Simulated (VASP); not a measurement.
A run of VASP 6.6.1 is set up as follows.

INCAR

```
ALGO = Normal ; EDIFF = 1E-6
ENCUT = 600 ; GGA = PE
GGA_COMPAT = F ; ISIF = 2
ISMEAR = -1 ; LASPH = T
LCHARG = F ; LREAL = F
LWAVE = F ; NBANDS = 16
NELM = 120 ; PREC = Accurate
SIGMA = 0.05
```

Contents of KPOINTS:

```
k-points
0
Gamma
  9 9 7
```

POSCAR

```
TiO
1.0
    2.9687175817      0.0000000000      0.0000000000
    0.0000000000      2.9687175817      0.0000000000
    0.0000000000      0.0000000000      3.6306784970
Ti O
1 1
Direct
    0.0000000000      0.0000000000      0.0000000000
    0.0000000000      0.0000000000      0.5000000000
```

Potentials or basis: VASP PAW PBE potentials, release 64 (Ti_sv, O).

Run with:

```bash
$ cat potpaw_PBE.64/Ti_sv/POTCAR potpaw_PBE.64/O/POTCAR > POTCAR
$ mpirun -np 1 vasp_std > vasp.out
```

(1) Predict the band gap on the k mesh.

(2) Estimate the pressure.

## Answers

(1) zero (bands 9 and 10 overlap by 0.79 eV).

(2) 5.7 GPa.

Caveat: the stress differs along the axes, from 1 to 14 GPa; semilocal functionals often make such compounds metallic where correlation or magnetic order opens a gap, which also shifts bond lengths.

Cost: the PBE single point behind this (2 atoms in its input) took 44 s on one MPI rank of Intel Xeon 8481C. The host was shared with other jobs.
